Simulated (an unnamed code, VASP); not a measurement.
**One calculation of CsBr, two programs**

```
Cs Br
1.0
     4.23732    0.00000    0.00000
     0.00000    4.23732    0.00000
     0.00000    0.00000    4.23732
Cs Br
1 1
Direct
  0.00000 0.00000 0.00000
  0.50000 0.50000 0.50000
```

Alike in both runs: task single point; functional r2SCAN; k mesh 6 × 6 × 6; occupations fermi-dirac, width 0.05 eV; no spin polarisation.

```csv
,VASP,unnamed code
version,VASP 6.6.1,unnamed code
potentials or method,"VASP PAW PBE potentials, release 64 (Cs_sv, Br)",unnamed-code PAW
plane-wave cutoff (eV),550,500
valence electrons in the cell,16,16
```

The unnamed code gave:

| Property | Result |
| --- | --- |
| gap on the k mesh at the Fermi level (eV) | 5.36 |
| least direct gap on the mesh (eV) | 5.36 |
| pressure (GPa) | 1.1 |

Problem. Estimate VASP's values.

Solution. gap on the k mesh at the Fermi level (eV): 5.35; least direct gap on the mesh (eV): 5.35; pressure (GPa): 1.2.

VASP's potentials were made for PBE, not for r2SCAN.

Neither program's run includes spin-orbit coupling.

Cost of the runs:

- unnamed code: 3.4 s of wall time on 1 thread of an Intel Xeon at 2.3 GHz, started by `dft run input.yaml --threads 1 --pin off --max-ram 3584MiB --backend cpu --events-out ev --progress --plain --runs-dir out`.

Each time is that of a single run on a host shared with other jobs, which can slow it. A time includes anything else that the run computed. The unnamed code was a development build.
